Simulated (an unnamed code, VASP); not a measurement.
## Two plane-wave programs on CoPdO2

Contents of INCAR:

```
SYSTEM = CoPdO2
PREC = Accurate ; ENCUT = 520
EDIFF = 1E-6 ; ISMEAR = 0
SIGMA = 0.05 ; LREAL = .False.
LASPH = .True. ; NELM = 150
ALGO = Normal ; ISIF = 2
LWAVE = .False. ; LCHARG = .True.
ISPIN = 2 ; MAGMOM = 2.26 0.21 -0.15 -0.15
LORBIT = 11 ; LMAXMIX = 4
LDAU = .True. ; LDAUTYPE = 2
LDAUL = 2 2 -1 ; LDAUU = 6 6 0
LDAUJ = 0 0 0 ; LDAUPRINT = 1
GGA = PS ; LELF = .True.
LVHAR = .True. ; NBANDS = 28
```

Contents of KPOINTS:

```
Automatic mesh
0
Gamma
  8 8 8
  0 0 0
```

The input POSCAR:

```
CoPdO2
1.0
    1.4224998100      0.8212806500      5.9600012600
   -1.4224998100      0.8212806500      5.9600012600
    0.0000000000     -1.6425613000      5.9600012600
Co Pd O
1 1 2
Direct
    0.5000000000      0.5000000000      0.5000000000
    0.0000000000      0.0000000000      0.0000000000
    0.1121500000      0.1121500000      0.1121500000
    0.8878500000      0.8878500000      0.8878500000
```

Input for the unnamed code:

```yaml
crystal:
  lattice:
    - [1.42249981, 0.82128065, 5.96000126]
    - [-1.42249981, 0.82128065, 5.96000126]
    - [0.0, -1.6425613, 5.96000126]
  atoms:
    - { symbol: Co, position: [0.5, 0.5, 0.5], spin: 3.0 }
    - { symbol: Pd, position: [0.0, 0.0, 0.0], spin: 2.0 }
    - { symbol: O, position: [0.11215, 0.11215, 0.11215] }
    - { symbol: O, position: [0.88785, 0.88785, 0.88785] }
basis:
  ecutwfc: 420
  ecutrho_ratio: 4
kpoints:
  mp_grid: { grid: [8, 8, 8] }
hamiltonian:
  xc: pbesol
  hubbard:
    sites:
      - { site: 0, l: d, u_eff: 6.0, starting_ns: [{ spin: up, occupation_matrix: s0up }, { spin: down, occupation_matrix: s0down }] }
      - { site: 1, l: d, u_eff: 6.0, starting_ns: [{ spin: up, occupation_matrix: s1up }, { spin: down, occupation_matrix: s1down }] }
    occupation_matrices:
      s0up:
        matrix:
          - [0.97, 0.0, 0.0, 0.0, 0.0]
          - [0.0, 0.97, 0.0, 0.0, 0.0]
          - [0.0, 0.0, 0.97, 0.0, 0.0]
          - [0.0, 0.0, 0.0, 0.97, 0.0]
          - [0.0, 0.0, 0.0, 0.0, 0.97]
      s0down:
        matrix:
          - [0.02, 0.0, 0.0, 0.0, 0.0]
          - [0.0, 0.43, 0.0, 0.0, -0.47053]
          - [0.0, 0.0, 0.43062, -0.47062, 0.0]
          - [0.0, 0.0, -0.47062, 0.55938, 0.0]
          - [0.0, -0.47053, 0.0, 0.0, 0.56]
      s1up:
        matrix:
          - [0.97, 0.0, 0.0, 0.0, 0.0]
          - [0.0, 0.97, 0.0, 0.0, 0.0]
          - [0.0, 0.0, 0.97, 0.0, 0.0]
          - [0.0, 0.0, 0.0, 0.97, 0.0]
          - [0.0, 0.0, 0.0, 0.0, 0.97]
      s1down:
        matrix:
          - [0.02, 0.0, 0.0, 0.0, 0.0]
          - [0.0, 0.97, 0.0, 0.0, 0.0]
          - [0.0, 0.0, 0.95294, 0.12615, 0.0]
          - [0.0, 0.0, 0.12615, 0.03706, 0.0]
          - [0.0, 0.0, 0.0, 0.0, 0.97]
    ns_hold: { iters: 10 }
scf:
  occupations: { method: gaussian, width: 0.05 }
  lower_state_search: "off"
  max_iter: 150
output:
  forces: true
  stress: true
  eigenvalues: true
  populations: true
  hubbard: { sites: [{ site: 0, l: d }, { site: 1, l: d }] }
  write_density: true
  write_potential: true
  elf: true
  volumetric_format: npy
magnetization:
  spin_polarized: true
```

Alike in both runs: task single point; functional PBEsol; k mesh 8 × 8 × 8; occupations gaussian, width 0.05 eV; collinear spin; Hubbard terms Co d U = 6.0 eV, Pd d U = 6.0 eV.

```csv
,VASP,unnamed code
version,VASP 6.6.1,unnamed code
potentials or method,"VASP PAW PBE potentials, release 64 (Co, Pd, O)","scalar-relativistic, plane waves, PAW"
plane-wave cutoff (eV),520,420
valence electrons in the cell,31,47
```

VASP gave:

```
gap on the k mesh at the Fermi level (eV)                     : none
pressure (GPa)                                                : 6.2
traceless stress, the component that is largest in VASP (GPa) : -8.72
rms of the force components (eV/Å)                            : 0.680
net moment per atom (μB)                                      : 1.02
size of the moment on the site where the two differ most (μB) : 3.28
```

Problem. Estimate the unnamed code's values.

Solution. gap on the k mesh at the Fermi level (eV): none; pressure (GPa): 13.9; traceless stress, the component that is largest in VASP (GPa): -5.40; rms of the force components (eV/Å): 0.378; net moment per atom (μB): 0.55; size of the moment on the site where the two differ most (μB): 2.05.

The net moments are unlike, so the other rows may belong to different states. VASP's potentials were made for PBE, not for PBEsol. Site moments also hang on the region over which each program counts them. The programs project onto different local orbitals, so the same U acts differently, and such runs can settle in different states. Atom by atom the forces differ by 0.302 eV/Å (rms over components). A gap of «none» marks a metal or a gap that the smearing closes. VASP's potentials hold 31 valence electrons a cell and the unnamed code's 47, so a difference there can come from the potentials and not from the codes. The unnamed code's warnings: filled band counts differ across k points, specified occupation not kept, symmetry narrowed by occupation matrices.

How long it took:

- unnamed code: 53 s of wall time on 2 threads of an Arm Neoverse V2, started by `dft run input.yaml --threads 2 --pin off --max-ram 3072MiB --backend cpu --events-out ev --progress --plain --runs-dir out`.

Each time is that of a single run on a host shared with other jobs, which can slow it. A time includes anything else that the run computed. The unnamed code was a development build. These times show the scale of the cost.
